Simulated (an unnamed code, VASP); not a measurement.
# One calculation of LiRh, two programs

```xyz
2
Lattice="2.4139 0.0000 0.0000 -1.2069 2.0905 0.0000 0.0000 0.0000 3.1341" Properties=species:S:1:pos:R:3 pbc="T T T"
Li    0.0000    0.0000    1.5670
Rh    1.2069    0.6968    0.0000
```

Change from the starting cell: volume scaled by 0.6, crystal datasets.

Alike in both runs: task electric field gradients; functional PBEsol; k mesh 16 × 16 × 8; occupations fermi-dirac, width 0.05 eV; collinear spin.

|  | VASP | unnamed code |
| --- | --- | --- |
| version | VASP 6.6.1 | unnamed code |
| potentials or method | VASP PAW PBE potentials, release 64 (Li_sv, Rh_pv), cutoff 520 eV | all-electron PAW with datasets made for the crystal, scalar-relativistic |

|  | VASP | unnamed code | unnamed code less VASP |
| --- | --- | --- | --- |
| net moment per atom (μB) | 0.00 | 0.00 | 0.000 |
| size of Vzz on the site where it differs most (V/Å²) | 101.3 | 54.7 | -46.57 |

VASP's potentials were made for PBE, not for PBEsol. The unnamed code ran all-electron here, and VASP with PAW potentials. The unnamed code's warnings: seeded moment not kept.

Noted on VASP's run: the cutoff is under 1.25 times that of the potentials, so the pressure is a little rough; the cell as given lies far from equilibrium.

Run times:

- unnamed code: 144 s of wall time on 1 thread of an AMD EPYC 7R43 (Zen 3), started by `dft run input.yaml --threads 1 --pin off --max-ram 2048MiB --backend cpu --events-out ev --progress --plain --runs-dir out`.

Each time is that of a single run on a shared host, so it is rough. A time includes anything else that the run computed. The unnamed code was a development build. These times show the scale of the cost.
